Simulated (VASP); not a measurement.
# HPbNO4 (P1) in VASP: further runs

Aim: see how the results for HPbNO4 move with the level of theory and the settings. Levels: LDA, B3LYP, PBE. Tasks: single point.

Program: VASP 6.6.1. These are calculated values, not measurements. Logs are shortened: lines on timing, memory, paths and dates and some standing lists are left out, and cuts for length are marked.

## 1. The cell of the first run

The typed cell holds 7 atoms: a = 4.204 Å, b = 4.339 Å, c = 6.729 Å, α = 71.95°, β = 72.29°, γ = 62.23°.

## 2. Single point, LDA

INCAR

```
SYSTEM = HPbNO4
PREC = Accurate
ENCUT = 520
EDIFF = 1E-6
ISMEAR = -1
SIGMA = 0.05
LREAL = .FALSE.
LASPH = .TRUE.
NELM = 100
ALGO = Normal
ISIF = 2
LWAVE = .FALSE.
LCHARG = .FALSE.
GGA = CA
NBANDS = 31
```

KPOINTS

```
Automatic mesh
0
G
  7 7 5
  0 0 0
```

POSCAR

```
HPbNO4
1.0
    4.1992300000      0.1111700000      0.1681700000
    1.9160000000      3.8913200000      0.1256800000
    1.7608500000      1.2525900000      6.3726600000
H Pb N O
1 1 1 4
Direct
    0.8914500000      0.6820200000      0.6279600000
    0.1442600000      0.9287200000      0.8835200000
    0.2567000000      0.2886100000      0.3017100000
    0.8310800000      0.6505600000      0.7840500000
    0.3869400000      0.2238000000      0.1129500000
    0.3110400000      0.0357600000      0.4585600000
    0.0772600000      0.6063300000      0.3227500000
```

Potentials or basis: VASP PAW LDA potentials, release 64 (H, Pb_d, N, O).

Run with:

```console
$ cat potpaw_LDA.64/H/POTCAR potpaw_LDA.64/Pb_d/POTCAR potpaw_LDA.64/N/POTCAR potpaw_LDA.64/O/POTCAR > POTCAR
$ mpirun -np 1 vasp_std > vasp.out
```

OUTCAR:

```text
SYSTEM = HPbNO4
   PREC = Accurate
   ENCUT = 520
   EDIFF = 1E-6
   ISMEAR = -1
   LREAL = .FALSE.
   LASPH = .TRUE.
   NELM = 100
   ISIF = 2
   GGA = CA

 ion  position               nearest neighbor table
   1  0.891  0.682  0.628-   4 0.98
   2  0.144  0.929  0.884-   4 2.48   4 2.51   6 2.67   4 2.72   5 2.81   7 2.84   5 2.91   5 2.93

   3  0.257  0.289  0.302-   6 1.25   7 1.26   5 1.28
   4  0.831  0.651  0.784-   1 0.98   2 2.48   2 2.51   2 2.72
   5  0.387  0.224  0.113-   3 1.28   2 2.81   2 2.91   2 2.93
   6  0.311  0.036  0.459-   3 1.25   2 2.67
   7  0.077  0.606  0.323-   3 1.26   2 2.84

  LATTYP: Found a triclinic cell.
 ALAT       =     6.7290690222
 B/A-ratio  =     1.0080435208
 C/A-ratio  =     0.6247619357
 COS(alpha) =     0.0037064377
 COS(beta)  =     0.3041824545
 COS(gamma) =     0.7937729759

  Lattice vectors:

 A1 = (   1.7608500000,   1.2525900000,   6.3726600000)
 A2 = (  -0.1551500000,  -2.6387300000,   6.2469800000)
 A3 = (   4.1992300000,   0.1111700000,   0.1681700000)

Analysis of symmetry for initial positions (statically):
=====================================================================
 Subroutine PRICEL returns:
 Original cell was already a primitive cell.

 Routine SETGRP: Setting up the symmetry group for a
 triclinic supercell.

 Subroutine GETGRP returns: Found  1 space group operations
 (whereof  1 operations were pure point group operations)
 out of a pool of  2 trial point group operations.

The static configuration has the point symmetry C_1 .

Analysis of symmetry for dynamics (positions and initial velocities):
=====================================================================
 Subroutine PRICEL returns:
 Original cell was already a primitive cell.

 Routine SETGRP: Setting up the symmetry group for a
 triclinic supercell.

 Subroutine GETGRP returns: Found  1 space group operations
 (whereof  1 operations were pure point group operations)
 out of a pool of  2 trial point group operations.

The dynamic configuration has the point symmetry C_1 .

 Subroutine INISYM returns: Found  1 space group operations
 (whereof  1 operations are pure point group operations),
 and found     1 'primitive' translations

----------------------------------------------------------------------------------------

                                     Primitive cell

  volume of cell :     101.3902

  direct lattice vectors                    reciprocal lattice vectors
     4.199230000  0.111170000  0.168170000     0.243027768 -0.118243312 -0.043910244
     1.916000000  3.891320000  0.125680000    -0.004909750  0.261012831 -0.049947232
     1.760850000  1.252590000  6.372660000    -0.006316502 -0.002027272  0.159064151

  length of vectors
     4.204066188  4.339265238  6.729069022     0.273810311  0.265794149  0.159202425

  position of ions in fractional coordinates (direct lattice)
     0.891450000  0.682020000  0.627960000
     0.144260000  0.928720000  0.883520000
     0.256700000  0.288610000  0.301710000
     0.831080000  0.650560000  0.784050000
     0.386940000  0.223800000  0.112950000
     0.311040000  0.035760000  0.458560000
     0.077260000  0.606330000  0.322750000

  ion indices of the primitive-cell ions
   primitive index   ion index
                 1           1
                 2           2
                 3           3
                 4           4
                 5           5
                 6           6
                 7           7

----------------------------------------------------------------------------------------

 KPOINTS: Automatic mesh

Automatic generation of k-mesh.
 Grid dimensions read from file:
 generate k-points for:    7    7    5

 Generating k-lattice:

  Cartesian coordinates                     Fractional coordinates (reciprocal lattice)
     0.034718253 -0.016891902 -0.006272892     0.142857143 -0.000000000 -0.000000000
    -0.000701393  0.037287547 -0.007135319     0.000000000  0.142857143  0.000000000
    -0.001263300 -0.000405454  0.031812830     0.000000000  0.000000000  0.200000000

  Length of vectors
     0.039115759  0.037970593  0.031840485

  Shift w.r.t. Gamma in fractional coordinates (k-lattice)
     0.000000000  0.000000000  0.000000000

 Subroutine IBZKPT returns following result:
 ===========================================

 Found    123 irreducible k-points:

 Following reciprocal coordinates:
            Coordinates               Weight
  0.000000  0.000000  0.000000      1.000000
  0.142857 -0.000000  0.000000      2.000000
  0.285714  0.000000  0.000000      2.000000
  0.428571 -0.000000  0.000000      2.000000
 -0.000000  0.142857  0.000000      2.000000
  0.142857  0.142857  0.000000      2.000000
[... 16 lines left out ...]
 -0.428571  0.428571 -0.000000      2.000000
 -0.285714  0.428571 -0.000000      2.000000
 [... further k-points ...]
   k-points           NKPTS =    123   k-points in BZ     NKDIM =    123   number of bands    NBANDS=     31
   number of dos      NEDOS =    301   number of ions     NIONS =      7
   total plane-waves  NPLWV =  51200
   dimension x,y,z NGX =    32 NGY =   32 NGZ =   50
   dimension x,y,z NGXF=    64 NGYF=   64 NGZF=  100
   ions per type =               1   1   1   4
   NGX,Y,Z   is equivalent  to a cutoff of  12.65, 12.26, 12.35 a.u.
   NGXF,Y,Z  is equivalent  to a cutoff of  25.31, 24.52, 24.71 a.u.
 SYSTEM =  HPbNO4
   PREC   = accura    normal or accurate (medium, high low for compatibility)
   ISTART =      0    job   : 0-new  1-cont  2-samecut
   ICHARG =      2    charge: 1-file 2-atom 10-const
   ISPIN  =      1    spin polarized calculation?
   LNONCOLLINEAR =      F non collinear calculations
   LSORBIT =      F    spin-orbit coupling
   LASPH  =      T    aspherical Exc in radial PAW
   ENCUT  =  520.0 eV  38.22 Ry    6.18 a.u.   7.82  8.07 12.51*2*pi/ulx,y,z
   NELM   =    100;   NELMIN=  2; NELMDL= -5     # of ELM steps
   EDIFF  = 0.1E-05   stopping-criterion for ELM
   LREAL  =      F    real-space projection
   EDIFFG = 0.1E-04   stopping-criterion for IOM
   NSW    =      0    number of steps for IOM
   IBRION =     -1    ionic relax: 0-MD 1-quasi-New 2-CG
   NFREE  =      0    steps in history (QN), initial steepest desc. (CG)
   ISIF   =      2    stress and relaxation
   ISYM   =      2    0-nonsym 1-usesym 2-fastsym
   POTIM  = 0.5000    time-step for ionic-motion
   TEBEG  =    0.0;   TEEND  =   0.0 temperature during run
   PSTRESS=    0.0 pullay stress
   NELECT =      44.0000    total number of electrons
   NUPDOWN=      -1.0000    fix difference up-down
   EMIN   =  10.00;   EMAX   =-10.00  energy-range for DOS
   EFERMI =   0.00;   METHOD = LEGACY
   ISMEAR =    -1;   SIGMA  =   0.05  broadening in eV -4-tet -1-fermi 0-gaus
   EFERMI_NEDOS =   21; number of points for ismear=-14 and -15
   IALGO  =     38    algorithm
   IMIX   =      4    mixing-type and parameters
     AMIX     =   0.40;   BMIX     =  1.00
     AMIX_MAG =   1.60;   BMIX_MAG =  1.00
  volume/ion in A,a.u.               =      14.48        97.74
  Fermi-wavevector in a.u.,A,eV,Ry     =   1.239444  2.342210 20.901576  1.536223
  Thomas-Fermi vector in A             =   2.373927
   LORBIT       =      0    0 simple, 1 ext, 2 COOP (PROOUT), +10 PAW based schemes
   GGA     = CA    functional components
   LHFCALC =     F    Hartree Fock is set to
   AEXX    =    0.0000 exact exchange contribution
   IVDW    =     0    specifies the selected vdW correction
   LEPSILON=     F    determine dielectric tensor
   LRPA    =     F    only Hartree local field effects (RPA)
 non-spin polarized calculation
  energy-cutoff  :      520.00
  volume of cell :      101.39
 maximum number of plane-waves:      2747
   NGX = 15   NGY = 17   NGZ = 25

 number of electron      43.9999998 magnetization

 Free energy of the ion-electron system (eV)
  ---------------------------------------------------
  ext. energy  EPLUGINS =         0.00000000
  ---------------------------------------------------
  free energy    TOTEN  =       -44.65824824 eV

  energy without entropy =      -44.65824824  energy(sigma->0) =      -44.65824824

 E-fermi :   1.6658     XC(G=0):  -9.2338

 val. band max:        0.5934652632   @ k =  -0.2857   0.2857   0.4000
 cond. band min:       3.2891500514   @ k =  -0.2857   0.4286   0.4000
 fundamental gap:      2.6956847881
 Fermi energy:         1.6658234195

 k-point     1 :       0.0000    0.0000    0.0000
  band No.  band energies     occupation
      1     -25.1766      2.00000
      2     -19.7870      2.00000
      3     -19.4454      2.00000
      4     -16.7751      2.00000
      5     -14.6435      2.00000
      6     -14.6223      2.00000
[... 23 lines left out ...]
     30      11.8326      0.00000
     31      12.4042      0.00000

 k-point     2 :       0.1429   -0.0000    0.0000
  band No.  band energies     occupation
      1     -25.1713      2.00000
      2     -19.7957      2.00000
      3     -19.4479      2.00000
      4     -16.7716      2.00000
      5     -14.6516      2.00000
      6     -14.6372      2.00000
[... 23 lines left out ...]
     30      11.4056      0.00000
     31      11.9312      0.00000

 k-point     3 :       0.2857    0.0000    0.0000
  band No.  band energies     occupation
      1     -25.1593      2.00000
      2     -19.8161      2.00000
      3     -19.4523      2.00000
      4     -16.7657      2.00000
      5     -14.6584      2.00000
      6     -14.6390      2.00000
[... 703 lines left out ...]
     30      11.2532      0.00000
     31      11.7973      0.00000

 k-point    24 :      -0.2857    0.4286   -0.0000
  band No.  band energies     occupation
      1     -25.1363      2.00000
      2     -19.8741      2.00000
      3     -19.4602      2.00000
      4     -16.7624      2.00000
      5     -14.6519      2.00000
      6     -14.6371      2.00000
[... 23 lines left out ...]
     30      10.5630      0.00000
     31      11.6337      0.00000

 [... further k-points ...]

------------------------ aborting loop because EDIFF is reached ----------------------------------------

  FORCE on cell =-STRESS in cart. coord.  units (eV):
  Direction    XX          YY          ZZ          XY          YZ          ZX
  --------------------------------------------------------------------------------------
  -------------------------------------------------------------------------------------
  Total       -2.7515807     -3.5091512     -3.2847414      0.0971719     -0.0374581      0.0323700
  in kB      -43.4807342    -55.4519326    -51.9057888      1.5355195     -0.5919163      0.5115136
  external PRESSURE =     -50.2794852 kB  Pullay stress =       0.0000000 kB

 VOLUME and BASIS-vectors are now :
 -----------------------------------------------------------------------------
  energy-cutoff  :      520.00
  volume of cell :      101.39
      direct lattice vectors                 reciprocal lattice vectors
     4.199230000  0.111170000  0.168170000     0.243027768 -0.118243312 -0.043910244
     1.916000000  3.891320000  0.125680000    -0.004909750  0.261012831 -0.049947232
     1.760850000  1.252590000  6.372660000    -0.006316502 -0.002027272  0.159064151

 POSITION                                       TOTAL-FORCE (eV/Angst)
 -----------------------------------------------------------------------------------
      6.15590      3.53964      4.23741         0.018991     -0.053030     -0.532494
      3.94095      4.73667      5.77135        -0.001575     -0.112782     -0.044413
      2.16219      1.52953      2.00214         0.005892     -0.052921     -0.109151
      6.11696      3.60602      5.21801        -0.010957      0.100075      0.555612
      2.25254      1.05537      0.81299        -0.032204      0.174619      0.285860
      2.18210      0.74812      2.97905        -0.012170      0.189197     -0.121426
      2.05448      2.77229      2.14597         0.032025     -0.245159     -0.033987
 -----------------------------------------------------------------------------------
    total drift:                               -0.000592     -0.000510     -0.000090

  FREE ENERGIE OF THE ION-ELECTRON SYSTEM (eV)
  ---------------------------------------------------
  free  energy   TOTEN  =       -44.6582482387 eV

  energy  without entropy=      -44.6582482387  energy(sigma->0) =      -44.65824824
```

It took 2.4 min on 1 thread of Intel Xeon 6975P-C (Granite Rapids), shared host; peak memory 0.44 GiB.

Results:

* Free energy: -44.6582 eV
* Pressure: -5.0 GPa
* Largest force: 0.565 eV/Å
* Band gap on the k mesh: 2.70 eV (least direct gap 2.72 eV)

Forces in eV/Å, atoms in the order of the input:
```
H    0.019 -0.053 -0.532
Pb  -0.002 -0.113 -0.044
N    0.006 -0.053 -0.109
O   -0.011  0.100  0.556
O   -0.032  0.175  0.286
O   -0.012  0.189 -0.121
O    0.032 -0.245 -0.034
```

Levels at points of the mesh, in eV from the valence-band top:
| k point | band 18 | band 19 | band 20 | band 21 | band 22 | band 23 | band 24 | band 25 | band 26 | band 27 |
| --- | --- | --- | --- | --- | --- | --- | --- | --- | --- | --- |
| (0.00, 0.00, 0.00) | -2.10 | -2.08 | -1.59 | -1.38 | -0.73 | 3.49 | 4.12 | 5.29 | 6.02 | 6.08 |

Caveat: the standard files for N, O and F lose accuracy on very short bonds; the cell stands under tension; spin-orbit coupling is left out, which moves the levels of the heavy elements.

## 3. Single point, B3LYP

POSCAR is that of step 2.

INCAR.step1

```
SYSTEM = HPbNO4
PREC = Accurate ; ENCUT = 1000
EDIFF = 1E-5 ; ISMEAR = -1
SIGMA = 0.05 ; LREAL = .FALSE.
LASPH = .TRUE. ; NELM = 120
ALGO = Normal ; ISIF = 2
LWAVE = .TRUE. ; LCHARG = .FALSE.
NBANDS = 31 ; GGA = PE
GGA_COMPAT = .FALSE.
```

INCAR.step2

```
SYSTEM = HPbNO4
PREC = Accurate ; ENCUT = 1000
EDIFF = 1E-6 ; ISMEAR = -1
SIGMA = 0.05 ; LREAL = .FALSE.
LASPH = .TRUE. ; NELM = 120
ALGO = Normal ; ISIF = 2
LWAVE = .FALSE. ; LCHARG = .FALSE.
GGA = B3 ; LHFCALC = .TRUE.
AEXX = 0.2 ; AGGAX = 0.72
AGGAC = 0.81 ; ALDAC = 0.19
PRECFOCK = Normal ; NBANDS = 31
ISTART = 1 ; GGA_COMPAT = .FALSE.
```

KPOINTS

```
Automatic mesh
0
G
  3 3 2
  0 0 0
```

Potentials or basis: VASP PAW PBE potentials, release 64 (H_h, Pb_d, N_h, O_h).

Run with:

```console
$ cat potpaw_PBE.64/H_h/POTCAR potpaw_PBE.64/Pb_d/POTCAR potpaw_PBE.64/N_h/POTCAR potpaw_PBE.64/O_h/POTCAR > POTCAR
$ cp INCAR.step1 INCAR
$ mpirun -np 1 vasp_std > vasp.out
$ cp INCAR.step2 INCAR
$ mpirun -np 1 vasp_std > vasp.out
```

Wall time 60 min (1 thread of Intel Xeon Platinum 8259CL at 2.50GHz (Skylake/Cascade Lake), shared host); peak memory 0.56 GiB.

Results (log left out):

```yaml
Free_energy: -50.5440 eV
Pressure: -1.6 GPa
Largest_force: 0.895 eV/Å
Band_gap_on_the_k_mesh: 4.49 eV
```

Forces in eV/Å, atoms in the order of the input:
```
H   -0.023  0.043  0.511
Pb  -0.002  0.009 -0.027
N   -0.006 -0.008  0.065
O    0.026 -0.014 -0.516
O   -0.053  0.287  0.692
O   -0.018  0.571 -0.633
O    0.075 -0.888 -0.092
```

Stress tensor (GPa, compression positive):
```
 0.12  0.27  0.13
 0.27 -2.36 -0.11
 0.13 -0.11 -2.61
```

Levels at points of the mesh, in eV from the valence-band top:
```csv
k point,band 19,band 20,band 21,band 22,band 23,band 24,band 25,band 26
"(0.00, 0.00, 0.00)",-2.36,-1.81,-1.64,-1.26,5.28,5.87,7.08,7.88
"(0.00, 0.00, 0.50)",-1.84,-1.73,-1.56,-1.43,5.16,5.31,7.09,7.96
```

Caveat: the k points lie up to 0.57 Å⁻¹ apart; the PAW data sets were made with another functional, which shifts forces and pressure a little; spin-orbit coupling is left out, which moves the levels of the heavy elements.

## 4. Single point, PBE

INCAR

```
  PREC = Accurate
  ENCUT = 520
  EDIFF = 1E-7
  ISMEAR = -1
  SIGMA = 0.05
  LREAL = F
  LASPH = T
  NELM = 100
  ALGO = Normal
  ISIF = 2
  LWAVE = F
  LCHARG = F
  GGA = PE
  NBANDS = 31
  KPAR = 2
```

KPOINTS

```
regular mesh
0
Gamma
  12 12 7
```

POSCAR is that of step 3.

Potentials or basis: VASP PAW PBE potentials, release 64 (H, Pb_d, N, O).

Run with:

```console
$ cat potpaw_PBE.64/H/POTCAR potpaw_PBE.64/Pb_d/POTCAR potpaw_PBE.64/N/POTCAR potpaw_PBE.64/O/POTCAR > POTCAR
$ mpirun -np 2 vasp_std > vasp.out
```

Wall time 5.5 min (2 MPI ranks of Intel Xeon 6975P-C (Granite Rapids), shared host); peak memory 1.3 GiB.

It converged, with:

```yaml
Free_energy: -40.4286 eV
Pressure: 0.6 GPa
Largest_force: 0.424 eV/Å
Band_gap_on_the_k_mesh: 2.75 eV (least direct gap 2.78 eV)
```

Forces in eV/Å, atoms in the order of the input:
```
H    0.003 -0.008 -0.109
Pb   0.001  0.007  0.001
N    0.006 -0.047 -0.084
O   -0.004  0.005  0.098
O    0.022 -0.118 -0.292
O    0.006 -0.256  0.338
O   -0.035  0.415  0.049
```

Stress tensor (GPa, compression positive):
```
-0.22 -0.06 -0.03
-0.06  0.97 -0.10
-0.03 -0.10  1.01
```

Levels at points of the mesh, in eV from the valence-band top:
| k point | band 18 | band 19 | band 20 | band 21 | band 22 | band 23 | band 24 | band 25 | band 26 | band 27 |
| --- | --- | --- | --- | --- | --- | --- | --- | --- | --- | --- |
| (0.00, 0.00, 0.00) | -2.10 | -2.09 | -1.59 | -1.39 | -0.76 | 3.51 | 4.29 | 5.44 | 6.19 | 6.25 |
| (0.50, 0.00, 0.00) | -2.35 | -1.96 | -1.52 | -0.72 | -0.26 | 3.05 | 4.50 | 5.44 | 6.50 | 8.21 |
| (0.00, 0.50, 0.00) | -2.35 | -1.59 | -1.44 | -0.68 | -0.12 | 2.90 | 4.03 | 5.14 | 6.99 | 7.78 |
| (0.50, 0.50, 0.00) | -2.07 | -1.87 | -1.70 | -0.64 | -0.34 | 3.15 | 4.08 | 5.39 | 6.39 | 8.28 |

Caveat: the standard files for N, O and F lose accuracy on very short bonds; spin-orbit coupling is left out, which moves the levels of the heavy elements. A k mesh can miss the band edges.

## 5. Overview

```tsv
level	potentials or basis	k mesh	cutoff (eV)	grid for exact exchange (PRECFOCK)	share of exact exchange	gap on the mesh (eV)	pressure (GPa)	largest force (eV/Å)
LDA	VASP PAW LDA potentials, release 64 (H, Pb_d, N, O)	7 × 7 × 5	520	-	-	2.70	-5.0	0.56
B3LYP	VASP PAW PBE potentials, release 64 (H_h, Pb_d, N_h, O_h)	3 × 3 × 2	1000	Normal	0.2	4.49	-1.6	0.90
PBE	VASP PAW PBE potentials, release 64 (H, Pb_d, N, O)	12 × 12 × 7	520	-	-	2.75	0.6	0.42
```

Alike in all rows: task single point; no spin polarisation; cell as given; smearing fermi-dirac 0.05 eV.

Caveats: some runs use coarse meshes; spin-orbit coupling is left out, which moves the levels of the heavy elements; the standard files for N, O and F lose accuracy on very short bonds (at least some runs); the cell stands under tension (at least some runs); the PAW data sets were made with another functional, which shifts forces and pressure a little (at least some runs).

Total energies depend on the potentials used, so only differences within one code and one set of settings carry meaning.
